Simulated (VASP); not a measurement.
The system is SiC.

```
Si C
1.0
     3.07600    0.00000    0.00000
    -1.53800    2.66389    0.00000
     0.00000    0.00000    5.04800
Si C
2 2
Direct
  0.33333 0.66667 0.00000
  0.66667 0.33333 0.50000
  0.33333 0.66667 0.38500
  0.66667 0.33333 0.88500
```

* Program: VASP 6.6.1
* Task: relaxation of the atoms
* Functional: revPBE
* Potentials or basis: VASP PAW PBE potentials, release 64 (Si, C)
* Cutoff: 520 eV
* k mesh: 10 × 10 × 6, shifted
* Occupations: methfessel-paxton, width 0.3 eV
* Spin: no spin polarisation

At the start: pressure 5.7 GPa; volume 10.34 Å³/atom.

Where does the relaxation end?

Over 3 steps the energy falls by 9.1 meV/atom at a fixed cell; space group P6_3mc (No. 186, to 0.1 Å) before and after.

The path:
```tsv
step	energy change (eV)	largest force (eV/Å)	pressure (GPa)
1	0.0000	0.7479	5.74
2	-0.0240	0.4927	5.51
3	-0.0363	0.0030	5.46
```

Final structure:
```
Si C
1.0
     3.07600    0.00000    0.00000
    -1.53800    2.66389    0.00000
     0.00000    0.00000    5.04800
Si C
2 2
Direct
  0.33334 0.66666 0.00462
  0.66666 0.33334 0.50462
  0.33334 0.66666 0.38038
  0.66667 0.33334 0.88038
```

Caveat: the PAW data sets were made with another functional, which shifts forces and pressure a little.

Timing: the revPBE relaxation behind this (4 atoms in its input) took 71 s (wall time) on 4 MPI ranks of Intel Xeon Platinum 8488C (Sapphire Rapids). Command: `mpirun -np 4 vasp_std > vasp.out`. The host was shared, so the time is rough.
